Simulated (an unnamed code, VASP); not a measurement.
# One calculation of SnSe, two programs

```xyz
2
Lattice="0.0000 3.3645 3.3645 3.3645 0.0000 3.3645 3.3645 3.3645 0.0000" Properties=species:S:1:pos:R:3 pbc="T T T"
Sn    0.0000    0.0000    0.0000
Se    5.0468    5.0468    5.0468
```

Alike in both runs: task relaxation of cell and atoms; functional r2SCAN; k mesh 10 × 10 × 10; occupations gaussian, width 0.01 eV; no spin polarisation.

|  | VASP | unnamed code |
| --- | --- | --- |
| version | VASP 6.6.1 | unnamed code |
| potentials or method | VASP PAW PBE potentials, release 64 (Sn_d, Se) | scalar-relativistic, plane waves, PAW |
| plane-wave cutoff (eV) | 550 | 500 |
| valence electrons in the cell | 20 | 30 |

```csv
,VASP,unnamed code,unnamed code less VASP
"gap on the k mesh at the Fermi level, each at its own relaxed structure (eV)",0.12,0.12,+0.001
relaxed volume (Å³/atom),38.09,38.09,0.000
relaxed length of the cell vector where the two differ most in proportion (Å),4.758,4.758,0.0000
```

VASP's potentials were made for PBE, not for r2SCAN. VASP's potentials hold 20 valence electrons a cell and the unnamed code's 30, so a difference there can come from the potentials and not from the codes.

Noted on VASP's run: the relaxation stopped at its first step, so nothing moved.

Cost of the runs:

|  | VASP | unnamed code |
| --- | --- | --- |
| wall time | not given | 8.3 s |
| run on | 1 core | 1 thread |
| processor | virtual AMD Turin | AMD EPYC 9R45 (Zen 5) |
| launch command | `mpirun -np 1 vasp_std > vasp.out` | `dft run input.yaml --threads 1 --pin off --max-ram 2560MiB --backend cpu --events-out ev --progress --plain --runs-dir out` |

Each time is that of a single run on a shared host, so it is rough. The unnamed code's time covers its whole relaxation, of 2 steps. The unnamed code was a development build. These times show the scale of the cost.
